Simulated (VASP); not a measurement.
# SrHC (P1) in VASP: single point with r2SCAN

Aim: the single point of SrHC with r2SCAN.

All numbers are computed with VASP 6.6.1; they aren't measurements. Logs are shortened: lines on timing, memory, paths and dates and some standing lists are left out, and cuts for length are marked.

### Step 1. The cell of the first run

The typed cell holds 6 atoms: a = 3.675 Å, b = 3.599 Å, c = 7.073 Å, α = 89.27°, β = 89.96°, γ = 89.96°.

### Step 2. Single point, r2SCAN

POSCAR

```
SrHC
1.0
    3.6745676000      0.0011094900      0.0013987400
    0.0011094900      3.5994247600      0.0232193700
    0.0027044400      0.0448882800      7.0732689200
Sr H C
2 2 2
Direct
    0.9957480000      0.5030350000      0.1986410000
    0.4900210000      0.0007340000      0.8009060000
    0.0092370000      0.9911530000      0.9931050000
    0.4993740000      0.4968830000      0.0054190000
    0.0016300000      0.5018810000      0.7003870000
    0.5028670000      0.0094980000      0.2985540000
```

INCAR.step1

```
  PREC = Accurate
  ENCUT = 520
  ISMEAR = -5
  SIGMA = 0.1548
  LREAL = False
  LASPH = True
  NELM = 100
  GGA = PE
  ALGO = Normal
  EDIFF = 1E-4
  LWAVE = True
  LCHARG = False
```

INCAR.step2

```
  PREC = Accurate
  ENCUT = 520
  EDIFF = 1E-6
  ISMEAR = 1
  SIGMA = 0.1548
  LREAL = False
  LASPH = True
  NELM = 100
  ALGO = Normal
  ISIF = 2
  LWAVE = False
  LCHARG = False
  METAGGA = R2SCAN
  LMIXTAU = True
  LORBIT = 11
  ISTART = 1
```

KPOINTS

```
Automatic mesh
0
Gamma
  5 5 3
  0.5 0.5 0
```

Potentials or basis: VASP PAW PBE potentials, release 64 (Sr_sv, H, C).

On the command line:

```sh
$ cat potpaw_PBE.64/Sr_sv/POTCAR potpaw_PBE.64/H/POTCAR potpaw_PBE.64/C/POTCAR > POTCAR
$ cp INCAR.step1 INCAR
$ mpirun -np 1 vasp_std > vasp.out
$ cp INCAR.step2 INCAR
$ mpirun -np 1 vasp_std > vasp.out
```

OUTCAR:

```text
PREC = Accurate
   ENCUT = 520
   EDIFF = 1E-6
   ISMEAR = 1
   LREAL = False
   LASPH = True
   NELM = 100
   ISIF = 2
   METAGGA = R2SCAN
   LORBIT = 11
   ISTART = 1

 ion  position               nearest neighbor table
   1  0.996  0.503  0.199-   3 2.27   4 2.28   4 2.30   3 2.36   6 2.63   6 2.66   6 2.67   6 2.71
                             5 3.52   5 3.55   2 3.78   2 3.80   2 3.82   2 3.84   2 4.95   2 4.97
   2  0.490  0.001  0.801-   3 2.23   4 2.31   4 2.31   3 2.34   5 2.64   5 2.64   5 2.69   5 2.70
                             6 3.52   6 3.55   1 3.78   1 3.80   1 3.82   1 3.84   1 4.95   1 4.97
   3  0.009  0.991  0.993-   2 2.23   1 2.27   2 2.34   1 2.36
   4  0.499  0.497  0.005-   1 2.28   1 2.30   2 2.31   2 2.31
   5  0.002  0.502  0.700-   2 2.64   2 2.64   2 2.69   2 2.70   1 3.52   1 3.55
   6  0.503  0.009  0.299-   1 2.63   1 2.66   1 2.67   1 2.71   2 3.52   2 3.55

  LATTYP: Found a triclinic cell.
 ALAT       =     7.0734118703
 B/A-ratio  =     0.5088774539
 C/A-ratio  =     0.5194901840
 COS(alpha) =     0.0006126212
 COS(beta)  =     0.0007649015
 COS(gamma) =     0.0127966341

  Lattice vectors:

 A1 = (  -0.0027044400,  -0.0448882800,  -7.0732689200)
 A2 = (  -0.0011094900,  -3.5994247600,  -0.0232193700)
 A3 = (  -3.6745676000,  -0.0011094900,  -0.0013987400)

Analysis of symmetry for initial positions (statically):
=====================================================================
 Subroutine PRICEL returns:
 Original cell was already a primitive cell.

 Routine SETGRP: Setting up the symmetry group for a
 triclinic supercell.

 Subroutine GETGRP returns: Found  1 space group operations
 (whereof  1 operations were pure point group operations)
 out of a pool of  2 trial point group operations.

The static configuration has the point symmetry C_1 .

Analysis of symmetry for dynamics (positions and initial velocities):
=====================================================================
 Subroutine PRICEL returns:
 Original cell was already a primitive cell.

 Routine SETGRP: Setting up the symmetry group for a
 triclinic supercell.

 Subroutine GETGRP returns: Found  1 space group operations
 (whereof  1 operations were pure point group operations)
 out of a pool of  2 trial point group operations.

The dynamic configuration has the point symmetry C_1 .

 Subroutine INISYM returns: Found  1 space group operations
 (whereof  1 operations are pure point group operations),
 and found     1 'primitive' translations

----------------------------------------------------------------------------------------

                                     Primitive cell

  volume of cell :      93.5495

  direct lattice vectors                    reciprocal lattice vectors
     3.674567600  0.001109490  0.001398740     0.272140928 -0.000083217 -0.000103524
     0.001109490  3.599424760  0.023219370    -0.000083217  0.277833570 -0.001763152
     0.002704440  0.044888280  7.073268920    -0.000053543 -0.000912026  0.141383156

  length of vectors
     3.674568034  3.599499823  7.073411870     0.272140961  0.277839177  0.141386108

  position of ions in fractional coordinates (direct lattice)
     0.995748000  0.503035000  0.198641000
     0.490021000  0.000734000  0.800906000
     0.009237000  0.991153000  0.993105000
     0.499374000  0.496883000  0.005419000
     0.001630000  0.501881000  0.700387000
     0.502867000  0.009498000  0.298554000

  ion indices of the primitive-cell ions
   primitive index   ion index
                 1           1
                 2           2
                 3           3
                 4           4
                 5           5
                 6           6

----------------------------------------------------------------------------------------

 KPOINTS: Automatic mesh

Automatic generation of k-mesh.
 Grid dimensions read from file:
 generate k-points for:    5    5    3

 Generating k-lattice:

  Cartesian coordinates                     Fractional coordinates (reciprocal lattice)
     0.054428186 -0.000016643 -0.000020705     0.200000000  0.000000000  0.000000000
    -0.000016643  0.055566714 -0.000352630     0.000000000  0.200000000  0.000000000
    -0.000017848 -0.000304009  0.047127719     0.000000000  0.000000000  0.333333333

  Length of vectors
     0.054428192  0.055567835  0.047128703

  Shift w.r.t. Gamma in fractional coordinates (k-lattice)
     0.500000000  0.500000000  0.000000000

 Subroutine IBZKPT returns following result:
 ===========================================

 Found     38 irreducible k-points:

 Following reciprocal coordinates:
            Coordinates               Weight
  0.100000  0.100000 -0.000000      2.000000
  0.300000  0.100000  0.000000      2.000000
  0.500000  0.100000  0.000000      2.000000
 -0.300000  0.100000  0.000000      2.000000
 -0.100000  0.100000  0.000000      2.000000
  0.100000  0.300000  0.000000      2.000000
[... 16 lines left out ...]
 -0.100000  0.300000  0.333333      2.000000
  0.100000  0.500000  0.333333      2.000000
 [... further k-points ...]
   k-points           NKPTS =     38   k-points in BZ     NKDIM =     38   number of bands    NBANDS=     19
   number of dos      NEDOS =    301   number of ions     NIONS =      6
   total plane-waves  NPLWV =  42336
   dimension x,y,z NGX =    28 NGY =   28 NGZ =   54
   dimension x,y,z NGXF=    56 NGYF=   56 NGZF=  108
   ions per type =               2   2   2
   NGX,Y,Z   is equivalent  to a cutoff of  12.67, 12.93, 12.69 a.u.
   NGXF,Y,Z  is equivalent  to a cutoff of  25.34, 25.86, 25.38 a.u.
 SYSTEM =  unknown system
   PREC   = accura    normal or accurate (medium, high low for compatibility)
   ISTART =      1    job   : 0-new  1-cont  2-samecut
   ICHARG =      0    charge: 1-file 2-atom 10-const
   ISPIN  =      1    spin polarized calculation?
   LNONCOLLINEAR =      F non collinear calculations
   LSORBIT =      F    spin-orbit coupling
   LASPH  =      T    aspherical Exc in radial PAW
   ENCUT  =  520.0 eV  38.22 Ry    6.18 a.u.   6.83  6.69 13.15*2*pi/ulx,y,z
   NELM   =    100;   NELMIN=  2; NELMDL=  0     # of ELM steps
   EDIFF  = 0.1E-05   stopping-criterion for ELM
   LREAL  =      F    real-space projection
   EDIFFG = 0.1E-04   stopping-criterion for IOM
   NSW    =      0    number of steps for IOM
   IBRION =     -1    ionic relax: 0-MD 1-quasi-New 2-CG
   NFREE  =      0    steps in history (QN), initial steepest desc. (CG)
   ISIF   =      2    stress and relaxation
   ISYM   =      2    0-nonsym 1-usesym 2-fastsym
   POTIM  = 0.5000    time-step for ionic-motion
   TEBEG  =    0.0;   TEEND  =   0.0 temperature during run
   PSTRESS=    0.0 pullay stress
   NELECT =      30.0000    total number of electrons
   NUPDOWN=      -1.0000    fix difference up-down
   EMIN   =  10.00;   EMAX   =-10.00  energy-range for DOS
   EFERMI =   0.00;   METHOD = LEGACY
   ISMEAR =     1;   SIGMA  =   0.15  broadening in eV -4-tet -1-fermi 0-gaus
   EFERMI_NEDOS =   21; number of points for ismear=-14 and -15
   IALGO  =     38    algorithm
   IMIX   =      4    mixing-type and parameters
     AMIX     =   0.40;   BMIX     =  1.00
     AMIX_MAG =   1.60;   BMIX_MAG =  1.00
  volume/ion in A,a.u.               =      15.59       105.22
  Fermi-wavevector in a.u.,A,eV,Ry     =   1.120559  2.117549 17.084187  1.255652
  Thomas-Fermi vector in A             =   2.257206
   LORBIT       =     11    0 simple, 1 ext, 2 COOP (PROOUT), +10 PAW based schemes
   METAGGA = R2SCAN    functional components
   LHFCALC =     F    Hartree Fock is set to
   AEXX    =    0.0000 exact exchange contribution
   IVDW    =     0    specifies the selected vdW correction
   LEPSILON=     F    determine dielectric tensor
   LRPA    =     F    only Hartree local field effects (RPA)
 non-spin polarized calculation
 Methfessel and Paxton  Order N= 1 SIGMA  =   0.15
  energy-cutoff  :      520.00
  volume of cell :       93.55
 maximum number of plane-waves:      2538
   NGX = 13   NGY = 13   NGZ = 27

 number of electron      29.9999999 magnetization

 Free energy of the ion-electron system (eV)
  ---------------------------------------------------
  ext. energy  EPLUGINS =         0.00000000
  ---------------------------------------------------
  free energy    TOTEN  =       -48.27662902 eV

  energy without entropy =      -48.26919486  energy(sigma->0) =      -48.27415097

 E-fermi :   1.0491     XC(G=0):  -9.7979

 val. band max:        1.0292711161   @ k =  -0.3000  -0.1000   0.3333
 cond. band min:       1.0494623632   @ k =  -0.3000   0.1000   0.3333
 fundamental gap:      0.0201912471
 Fermi energy:         1.0491494683

 k-point     1 :       0.1000    0.1000   -0.0000
  band No.  band energies     occupation
      1     -33.0335      2.00000
      2     -32.9809      2.00000
      3     -14.9036      2.00000
      4     -14.5425      2.00000
      5     -14.4486      2.00000
      6     -14.3929      2.00000
[... 11 lines left out ...]
     18       1.9112     -0.00000
     19       5.9839      0.00000

 k-point     2 :       0.3000    0.1000    0.0000
  band No.  band energies     occupation
      1     -32.9993      2.00000
      2     -32.9663      2.00000
      3     -14.9411      2.00000
      4     -14.9317      2.00000
      5     -14.6594      2.00000
      6     -14.4254      2.00000
[... 476 lines left out ...]
 k-point    24 :       0.1000    0.5000    0.3333
  band No.  band energies     occupation
      1     -32.9628      2.00000
      2     -32.9556      2.00000
      3     -15.1907      2.00000
      4     -15.1849      2.00000
      5     -14.5028      2.00000
      6     -14.4831      2.00000
[... 11 lines left out ...]
     18       1.8210     -0.00000
     19       7.4493      0.00000

 [... further k-points ...]

------------------------ aborting loop because EDIFF is reached ----------------------------------------

  FORCE on cell =-STRESS in cart. coord.  units (eV):
  Direction    XX          YY          ZZ          XY          YZ          ZX
  --------------------------------------------------------------------------------------
  -------------------------------------------------------------------------------------
  Total        7.3740409      6.0426063     -1.1317745      0.0138912     -0.3495242     -0.3156705
  in kB      126.2916084    103.4887767    -19.3833510      0.2379079     -5.9861310     -5.4063353
  external PRESSURE =      70.1323447 kB  Pullay stress =       0.0000000 kB

 VOLUME and BASIS-vectors are now :
 -----------------------------------------------------------------------------
  energy-cutoff  :      520.00
  volume of cell :       93.55
      direct lattice vectors                 reciprocal lattice vectors
     3.674567600  0.001109490  0.001398740     0.272140928 -0.000083217 -0.000103524
     0.001109490  3.599424760  0.023219370    -0.000083217  0.277833570 -0.001763152
     0.002704440  0.044888280  7.073268920    -0.000053543 -0.000912026  0.141383156

 POSITION                                       TOTAL-FORCE (eV/Angst)
 -----------------------------------------------------------------------------------
      3.66004      1.82066      1.41811         0.173866     -0.087378      1.348084
      1.80278      0.03914      5.66573         0.475101      0.034576     -1.376490
      0.03773      3.61217      7.04753        -0.265541      0.187054      0.048618
      1.83555      1.78929      0.05057        -0.034730     -0.069908     -0.012898
      0.00844      1.83792      4.96568        -0.200247      0.044052      0.097187
      1.84864      0.04815      2.11268        -0.148448     -0.108396     -0.104501
 -----------------------------------------------------------------------------------
    total drift:                               -0.000166      0.000131     -0.000319

  FREE ENERGIE OF THE ION-ELECTRON SYSTEM (eV)
  ---------------------------------------------------
  free  energy   TOTEN  =       -48.2766290230 eV

  energy  without entropy=      -48.2691948634  energy(sigma->0) =      -48.27415097

 total charge

# of ion       s       p       d       tot
------------------------------------------
    1        2.028   5.889   0.320   8.237
    2        2.028   5.890   0.321   8.239
    3        0.552   0.004   0.000   0.556
    4        0.551   0.003   0.000   0.555
    5        1.001   1.106   0.000   2.107
    6        1.001   1.107   0.000   2.108
--------------------------------------------------
tot          7.160  13.999   0.642  21.801
```

Run time: 5.5 min. Hardware: 1 thread of Intel Xeon Platinum 8375C at 2.90GHz (Ice Lake), shared host; peak memory 0.25 GiB.

Results:

- Free energy: -48.2766 eV
- Pressure: 7.0 GPa
- Largest force: 1.457 eV/Å
- Band gap on the k mesh: zero (bands 15 and 16 overlap by 0.73 eV)
- Valence electrons inside the program's atomic spheres: Sr 8.24; H 0.56; C 2.11

Forces on the atoms (eV/Å):
```
Sr   0.174 -0.087  1.348
Sr   0.475  0.035 -1.376
H   -0.266  0.187  0.049
H   -0.035 -0.070 -0.013
C   -0.200  0.044  0.097
C   -0.148 -0.108 -0.105
```

Stress tensor (GPa, compression positive):
```
12.63  0.02 -0.54
 0.02 10.35 -0.60
-0.54 -0.60 -1.94
```

Caveat: the cell stands under pressure; the PAW data sets were made with another functional, which shifts forces and pressure a little; tetrahedron occupations give inexact forces and stress in metals.
